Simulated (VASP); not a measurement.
# Te16Mo7 (a cell with a defect): single point with PBE

System: Te16Mo7 (a cell with a defect).

```
CELL_PARAMETERS angstrom
3.48563 6.03729 0.00000
-3.48563 6.03729 0.00000
0.00000 0.00000 13.84425
ATOMIC_POSITIONS crystal
Mo 0.17601 0.14979 0.24932
Mo 0.33493 0.33254 0.74967
Mo 0.17604 0.67433 0.24931
Mo 0.33393 0.83305 0.74974
Mo 0.65166 0.67412 0.24933
Mo 0.83333 0.33249 0.74966
Mo 0.83338 0.83412 0.74967
Te 0.16723 0.16633 0.61808
Te 0.34216 0.32901 0.12277
Te 0.16713 0.16650 0.88128
Te 0.34087 0.32968 0.37643
Te 0.16727 0.66644 0.61811
Te 0.33464 0.83277 0.11185
Te 0.16718 0.66635 0.88128
Te 0.33466 0.83277 0.38678
Te 0.66717 0.16637 0.61758
Te 0.83077 0.32884 0.12275
Te 0.66718 0.16639 0.88172
Te 0.83121 0.32924 0.37641
Te 0.66723 0.66638 0.61809
Te 0.83086 0.84030 0.12267
Te 0.66740 0.66628 0.88128
Te 0.83135 0.83935 0.37641
```

| Property | Result |
| --- | --- |
| Program | VASP 6.6.1 |
| Task | single point |
| Functional | PBE |
| Potentials or basis | VASP PAW PBE potentials, release 64 (Mo_sv, Te) |
| Cutoff | 400 eV |
| k mesh | 2 × 2 × 1 |
| Occupations | fermi-dirac, width 0.05 eV |
| Spin | no spin polarisation |
| Dipole correction | no |
| Further INCAR settings | ALGO = Normal; EDIFF = 1e-06; NBANDS = 114 |

```
Pressure               : 2.7 GPa
Largest force          : 0.020 eV/Å
Band gap on the k mesh : 0.24 eV
```

Forces on the atoms (eV/Å):
```
Mo   0.003 -0.001  0.005
Mo  -0.003 -0.004 -0.001
Mo   0.001  0.004  0.004
Mo   0.001  0.001  0.000
Mo  -0.004  0.004  0.003
Mo   0.001  0.006  0.000
Mo   0.003 -0.003 -0.001
Te   0.000  0.002 -0.016
Te   0.003  0.000 -0.009
Te   0.000  0.002  0.018
Te   0.005  0.002  0.004
Te   0.000 -0.002 -0.019
Te   0.000  0.000 -0.020
Te   0.001 -0.001  0.018
Te   0.000 -0.003  0.020
Te   0.001  0.001 -0.011
Te  -0.002 -0.004 -0.009
Te   0.001  0.001  0.010
Te  -0.004 -0.003  0.003
Te   0.000  0.001 -0.017
Te  -0.003 -0.002 -0.002
Te   0.000  0.000  0.016
Te  -0.005 -0.002  0.003
```

Stress tensor (GPa, compression positive):
```
2.44 0.00 0.00
0.00 2.43 0.00
0.00 0.00 3.25
```

Levels at points of the mesh, in eV from the valence-band top:
```
           k point  band 93  band 94  band 95  band 96  band 97  band 98  band 99  band 100  band 101  band 102
(0.00, 0.00, 0.00)    -0.51    -0.40    -0.32     0.00     0.00     0.42     0.92      0.92      1.26      1.26
(0.50, 0.00, 0.00)    -0.85    -0.59    -0.58    -0.51    -0.31     0.24     0.45      0.52      0.78      1.08
(0.50, 0.50, 0.00)    -0.85    -0.59    -0.58    -0.51    -0.31     0.25     0.45      0.52      0.78      1.08
(0.00, 0.50, 0.00)    -0.85    -0.59    -0.58    -0.51    -0.31     0.24     0.45      0.52      0.78      1.08
```

Run time: 5.6 min on 1 thread of AMD EPYC 7R43 64-Core Processor (Zen 3) (shared host), peak memory 0.46 GiB.

Caveat: the k points lie up to 0.52 Å⁻¹ apart; spin-orbit coupling is left out, which moves the levels of the heavy elements.
